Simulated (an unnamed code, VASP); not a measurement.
**One calculation of Ga4Sb3P, two programs**

```xyz
8
Lattice="4.1327 0.0000 0.0000 0.0000 8.2702 0.0000 0.0000 0.0000 5.8218" Properties=species:S:1:pos:R:3 pbc="T T T"
P     0.0000    0.0000    0.0058
Ga    2.0663    0.0000    4.5766
Ga    0.0000    6.3742    1.3793
Ga    2.0663    4.1351    4.2958
Ga    0.0000    1.8960    1.3793
Sb    2.0663    6.2938    2.9126
Sb    0.0000    4.1351    0.0033
Sb    2.0663    1.9763    2.9126
```

Alike in both runs: task single point; functional r2SCAN; k mesh 6 × 4 × 4; occupations fermi-dirac, width 0.02 eV; no spin polarisation.

|  | VASP | unnamed code |
| --- | --- | --- |
| version | VASP 6.6.1 | unnamed code |
| potentials or method | VASP PAW PBE potentials, release 64 (P, Ga_d, Sb) | plane waves, PAW |
| plane-wave cutoff (eV) | 520 | 500 |
| valence electrons in the cell | 72 | 102 |

The unnamed code gave:

```
pressure (GPa)                     : 4.3
rms of the force components (eV/Å) : 0.044
```

Question: What did VASP give for the same quantities?

Answer: Pressure (GPa): 4.4; rms of the force components (eV/Å): 0.046.

VASP's potentials were made for PBE, not for r2SCAN. With one functional, cell and mesh, what is left measures potentials, basis and numerics. VASP's potentials hold 72 valence electrons a cell and the unnamed code's 102, so a difference there can come from the potentials and not from the codes.

Neither program's run includes spin-orbit coupling.

Run times:

- unnamed code: 35 s of wall time on 2 threads of an Arm Neoverse V2, started by `dft run input.yaml --threads 2 --pin off --max-ram 3686MiB --backend cpu --events-out ev --progress --plain --runs-dir out`.

Each time is that of a single run on a host shared with other jobs, which can slow it. A run may also have computed things that aren't shown. The unnamed code was a development build. These times show the scale of the cost.
